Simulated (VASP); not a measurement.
Here is a VASP 6.6.1 calculation.

File INCAR:

```
  ALGO = Normal
  EDIFF = 1E-6
  ENCUT = 520
  GGA = PE
  GGA_COMPAT = F
  ISIF = 2
  ISMEAR = -1
  ISPIN = 2
  LASPH = T
  LCHARG = F
  LORBIT = 11
  LREAL = Auto
  LWAVE = F
  MAGMOM = 0 0 0 0 0 0 0 0 0 0 0 0 0 0 0 0 0 0.01 0.1 0.05 0 0.01 0 0.01 0.01 0.27 0.01 0.02 0 0 0.01 0.1 0 0.01 0.01
  NBANDS = 98
  NELECT = 143.0
  NELM = 200
  NUPDOWN = 1.0
  PREC = Accurate
  SIGMA = 0.01
```

KPOINTS

```
k-points
0
Gamma
  1 1 1
```

File POSCAR:

```
B17N18
1.0
    7.4650312800      0.0000000000      0.0000000000
   -3.7325156400      6.4649067300      0.0000000000
    0.0000000000      0.0000000000      6.4954828800
B N
17 18
Direct
    0.1408021711      0.2699216049      0.2598926102
    0.2014198562      0.0632081818      0.7885675468
    0.1337982912      0.6021548589      0.2336854747
    0.1992177283      0.3944660158      0.7570553400
    0.1339828884      0.9365242613      0.2702153223
    0.1965205211      0.7274460710      0.7374500231
    0.5379362549      0.4061823487     -0.1136024855
    0.5268523651      0.0629619292      0.7843892585
    0.4724724784      0.6031915328      0.1966341877
    0.4677153133      0.9370501777      0.2480294429
    0.5279084599      0.7247380659      0.7524589150
    0.7970542898      0.2704707234      0.2426724893
    0.8627010016      0.0597864774      0.7623043724
    0.7954302771      0.6035926214      0.1990594116
    0.8629744068      0.3944457525      0.7611354061
    0.8004609834      0.9363779329      0.2625552298
    0.8634686446      0.7248795993      0.7639978569
    0.0853005957      0.1718108314      0.7758647191
    0.2346772087      0.1502706908      0.2906350513
    0.0854298651      0.5042914208      0.7258595068
    0.2475981240      0.4905773791      0.2230720990
    0.0878530693      0.8406531180      0.7494977802
    0.2436302629      0.8226906005      0.2452976983
    0.4177094723      0.1695854319      0.8382135864
    0.5825290941      0.1501641154      0.2392765909
    0.4183434125      0.5052963850      0.7748236879
    0.5887064339      0.5130169914      0.1137060960
    0.4186166535      0.8410020789      0.7415069963
    0.5789693559      0.8208424687      0.2515026258
    0.7512891938      0.1713183262      0.7675843493
    0.9124488728      0.1591209344      0.2686272957
    0.7574358243      0.5060622120      0.7913871986
    0.9098243133      0.4925085748      0.2246647442
    0.7517411633      0.8372563172      0.7591763524
    0.9059015868      0.8197502642      0.2609616608
```

Potentials or basis: VASP PAW PBE potentials, release 64 (B, N).

The run is started by

```bash
$ cat potpaw_PBE.64/B/POTCAR potpaw_PBE.64/N/POTCAR > POTCAR
$ mpirun -np 1 vasp_gam > vasp.out
```

Task: Predict the largest force.

Result: 0.974 eV/Å.

Forces in eV/Å, atoms in the order of the input:
```
B    0.027 -0.057 -0.061
B    0.028  0.064 -0.042
B   -0.014 -0.104 -0.019
B    0.009  0.056  0.122
B    0.020 -0.107  0.029
B    0.027  0.054 -0.013
B   -0.344  0.517 -0.751
B    0.025  0.062  0.000
B    0.012 -0.072 -0.043
B   -0.021 -0.126  0.228
B    0.023  0.043  0.140
B   -0.053 -0.073  0.081
B    0.021  0.054  0.033
B    0.002 -0.078 -0.075
B    0.012  0.061 -0.020
B    0.007 -0.074  0.020
B    0.022  0.086 -0.082
N    0.016  0.047  0.004
N    0.004 -0.091  0.013
N    0.022  0.043 -0.023
N    0.025 -0.081 -0.014
N    0.031  0.057 -0.011
N   -0.007 -0.122  0.070
N    0.031  0.122 -0.129
N   -0.062 -0.161  0.452
N    0.086  0.001  0.425
N   -0.008 -0.012 -0.223
N    0.031  0.041  0.036
N    0.022 -0.100  0.060
N    0.023  0.062  0.086
N    0.016 -0.073 -0.049
N   -0.031  0.072 -0.178
N   -0.017 -0.099 -0.089
N    0.013  0.068  0.006
N    0.003 -0.083  0.017
```

Caveat: the k points lie up to 0.97 Å⁻¹ apart, too coarse for converged energies, forces and pressures; the cell carries a net charge on a neutralising background, which shifts energy and pressure; the total moment is fixed, so each spin has its own Fermi level and the state may be an excited one.

Timing: the PBE single point behind this (35 atoms in its input) took 1.8 min on one MPI rank of Intel Xeon 8481C. The host was shared with other jobs.
